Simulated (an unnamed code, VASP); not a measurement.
One calculation of SrB2, two programs

```
CELL_PARAMETERS angstrom
0.00000 3.59921 3.59921
3.59921 0.00000 3.59921
3.59921 3.59921 0.00000
ATOMIC_POSITIONS crystal
Sr 0.25000 0.25000 0.25000
Sr 0.00000 0.00000 0.00000
B 0.62500 0.62500 0.62500
B 0.12500 0.62500 0.62500
B 0.62500 0.12500 0.62500
B 0.62500 0.62500 0.12500
```

Change from the starting cell: species swapped into the TmFe2 type (Fd-3m, No. 227).

Alike in both runs: task relaxation of cell and atoms; functional PBE; k mesh 4 × 4 × 4; occupations gaussian, width 0.1 eV; no spin polarisation.

|  | VASP | unnamed code |
| --- | --- | --- |
| version | VASP 6.6.1 | unnamed code |
| potentials or method | VASP PAW PBE potentials, release 64 (Sr_sv, B) | scalar-relativistic, plane waves, PAW |
| plane-wave cutoff (eV) | 500 | 420 |
| valence electrons in the cell | 32 | 32 |

```tsv
	VASP	unnamed code	unnamed code less VASP
gap on the k mesh at the Fermi level, each at its own relaxed structure (eV)	none	none	-
relaxed volume (Å³/atom)	13.56	13.50	-0.057
relaxed length of the cell vector where the two differ most in proportion (Å)	4.863	4.856	-0.0068
```

A gap of «none» marks a metal or a gap that the smearing closes.

The k mesh is coarse, so the values compare programs but aren't converged.

How long it took:

- unnamed code: 3.4 s of wall time on 1 thread of an Intel Xeon Platinum 8488C (Sapphire Rapids), started by `dft run input.yaml --threads 1 --pin off --max-ram 2560MiB --backend cpu --events-out ev --progress --plain --runs-dir out`.

Each time is that of a single run on a host shared with other jobs, which can slow it. The unnamed code's time covers its whole relaxation, of 4 steps. The unnamed code was a development build.
